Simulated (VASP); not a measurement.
Wanted: the native input for a VASP 6.6.1 run.

```yaml
Task: single point
Functional: PBE
Dispersion: D3(BJ)
Potentials_or_basis: VASP PAW PBE potentials, release 64 (S, Ta_pv)
Cutoff: 400 eV
k_mesh: 15 × 15 × 1
Occupations: gaussian, width 0.1 eV
Spin: no spin polarisation
Dipole_correction: yes
Further_INCAR_settings: ALGO = Normal; EDIFF = 1e-06; NBANDS = 18; NELMDL = -8
```

The structure of TaS2 lies in POSCAR:

```
TaS2
1.0
    3.3880000000      0.0000000000      0.0000000000
   -1.6940000000      2.9340940680      0.0000000000
    0.0000000000      0.0000000000     32.1803051422
S Ta
2 1
Direct
    0.6666666667      0.3333333333      0.4520669555
    0.3333333333      0.6666666667      0.5479330445
    0.0000000000      0.0000000000      0.5000000000
```

One way to write it, as run:

INCAR

```
  ALGO = Normal
  DIPOL = 0.5 0.5 0.500
  EDIFF = 1E-6
  ENCUT = 400
  GGA = PE
  GGA_COMPAT = False
  IDIPOL = 3
  ISIF = 2
  ISMEAR = 0
  IVDW = 12
  LASPH = True
  LCHARG = False
  LDIPOL = True
  LREAL = False
  LWAVE = False
  NBANDS = 18
  NELM = 120
  NELMDL = -8
  PREC = Accurate
  SIGMA = 0.1
```

KPOINTS

```
k-points
0
Gamma
  15 15 1
```

Potentials or basis: VASP PAW PBE potentials, release 64 (S, Ta_pv).

Command:

```bash
$ cat potpaw_PBE.64/S/POTCAR potpaw_PBE.64/Ta_pv/POTCAR > POTCAR
$ mpirun -np 1 vasp_std > vasp.out
```

It gave:

The largest force is 0.281 eV/Å, the band gap on the k mesh is zero (an odd number of electrons rules out a gap without spin polarisation) and the dispersion energy per atom is -0.277 eV.

Caveat: spin-orbit coupling is left out, which moves the levels of the heavy elements; an odd number of electrons without spin polarisation forces a metal; a magnetic or distorted state may lie lower.

It took 2.8 min on 1 thread of Intel Xeon 8481C, on a shared host, peak memory 0.4 GiB.
